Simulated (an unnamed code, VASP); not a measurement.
**Ga in VASP and in the unnamed code**

```
Ga
1.0
     2.27146   -3.80193    0.00000
     2.27146    3.80193    0.00000
     0.00000    0.00000    4.45990
Ga
4
Direct
  0.84394 0.15606 0.08268
  0.65606 0.34394 0.58268
  0.15606 0.84394 0.91732
  0.34394 0.65606 0.41732
```

Alike in both runs: task single point; functional revPBE; k mesh 10 × 10 × 9; occupations fermi-dirac, width 0.1 eV; no spin polarisation.

```csv
,VASP,unnamed code
version,VASP 6.6.1,unnamed code
potentials or method,"VASP PAW PBE potentials, release 64 (Ga_d)","plane waves (420 eV) with PAW, scalar-relativistic"
plane-wave cutoff (eV),520,420
valence electrons in the cell,52,52
```

|  | VASP | unnamed code | unnamed code less VASP |
| --- | --- | --- | --- |
| pressure (GPa) | 4.7 | 4.6 | -0.17 |
| traceless stress, the component that is largest in VASP (GPa) | -0.52 | -0.52 | -0.004 |

VASP's potentials were made for PBE, not for revPBE.
